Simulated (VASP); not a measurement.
Dy5C: relaxation of cell and atoms with PBE

The system is Dy5C.

```
Dy C
1.0
     2.74507    1.58487    6.03771
    -2.74507    1.58487    6.03771
     0.00000   -3.16973    6.03771
Dy C
5 1
Direct
  0.00000 0.00000 0.50000
  0.50000 0.00000 0.00000
  0.00000 0.50000 0.00000
  0.35221 0.35221 0.35221
  0.64779 0.64779 0.64779
  0.00000 0.00000 0.00000
```

The cell was generated, and may not be a known phase.

```
Program                : VASP 6.6.1
Task                   : relaxation of cell and atoms
Functional             : PBE
Potentials or basis    : VASP PAW PBE potentials, release 64 (Dy_3, C), 4f in core
Cutoff                 : 600 eV
k mesh                 : 4 × 4 × 4
Occupations            : gaussian, width 0.2 eV
Spin                   : no spin polarisation
Dipole correction      : no
Further INCAR settings : ALGO = Normal; EDIFF = 1e-07; IBRION = 2; EDIFFG = -0.08; NSW = 36; ISIF = 3
```

```json
{"Relaxed volume": "25.51 Å³/atom", "Relaxed cell": "a = 5.549 Å, b = 5.549 Å, c = 5.549 Å, α = 73.42°, β = 73.42°, γ = 73.42°", "Space group after relaxing (to 0.1 Å)": "R-3m (No. 166)", "Energy gained by relaxing": "905.8 meV/atom", "Ionic steps": "12", "Pressure after relaxing": "0.0 GPa", "Largest force after relaxing": "0.025 eV/Å", "Band gap on the k mesh": "zero (an odd number of electrons rules out a gap without spin polarisation)"}
```

Forces on the atoms (eV/Å):
```
Dy   0.000  0.000  0.000
Dy   0.000  0.000  0.000
Dy   0.000  0.000  0.000
Dy   0.000  0.000 -0.025
Dy   0.000  0.000  0.025
C    0.000  0.000  0.000
```

The path:
```csv
step,energy change (eV),largest force (eV/Å),pressure (GPa),volume (Å³)
1,0.0000,0.2373,1.50,157.60
2,-1.9912,0.6507,-1.24,161.67
3,-4.2254,3.2771,0.39,155.35
4,-4.3616,2.6883,-0.88,159.44
5,-4.3845,2.8843,-0.62,158.54
6,-5.1708,1.4194,-1.24,157.60
7,-5.2228,0.3585,-1.08,157.02
8,-5.2317,0.7183,-1.17,157.20
9,-5.4237,0.0253,0.91,150.50
10,-5.4237,0.0104,0.96,150.36
11,-5.4305,0.0465,-0.54,154.72
12,-5.4345,0.0247,0.01,153.04
```

Final structure:
```cif
data_structure
_symmetry_space_group_name_H-M 'P 1'
_symmetry_Int_Tables_number 1
_cell_length_a 5.5490
_cell_length_b 5.5490
_cell_length_c 5.5490
_cell_angle_alpha 73.424
_cell_angle_beta 73.424
_cell_angle_gamma 73.424
_cell_volume 153.04
loop_
_atom_site_label
_atom_site_type_symbol
_atom_site_fract_x
_atom_site_fract_y
_atom_site_fract_z
_atom_site_occupancy
Dy1 Dy 0.00000 0.00000 0.50000 1
Dy2 Dy 0.50000 0.00000 0.00000 1
Dy3 Dy 0.00000 0.50000 0.00000 1
Dy4 Dy 0.38071 0.38071 0.38071 1
Dy5 Dy 0.61929 0.61929 0.61929 1
C1 C 0.00000 0.00000 0.00000 1
```

Levels at points of the mesh, in eV from the Fermi level:
| k point | band 22 | band 23 | band 24 | band 25 | band 26 | band 27 | band 28 | band 29 |
| --- | --- | --- | --- | --- | --- | --- | --- | --- |
| (0.00, 0.00, 0.00) | -0.90 | -0.36 | 0.06 | 0.06 | 0.15 | 0.15 | 0.73 | 1.92 |
| (0.50, 0.00, 0.00) | -1.12 | -0.96 | -0.43 | -0.43 | 0.61 | 0.71 | 0.83 | 0.91 |
| (0.50, 0.50, 0.00) | -0.78 | -0.61 | -0.26 | -0.17 | 0.13 | 0.54 | 0.87 | 1.52 |
| (0.50, 0.50, 0.50) | -0.92 | -0.22 | -0.22 | 0.68 | 0.68 | 0.96 | 0.96 | 1.45 |

Wall time 22 min on 1 thread of Intel(R) Xeon(R) Platinum 8259CL CPU @ 2.50GHz (Skylake/Cascade Lake) (shared host), peak memory 0.47 GiB.

Caveat: a cell axis changed by over 15 % at a fixed basis, so the end point is rough; spin-orbit coupling is left out, which moves the levels of the heavy elements; the 4f electrons are frozen in the core, so they carry no moment and show no levels. Spin polarisation is off, so any magnetic state and its effect on volume and gap are missing.
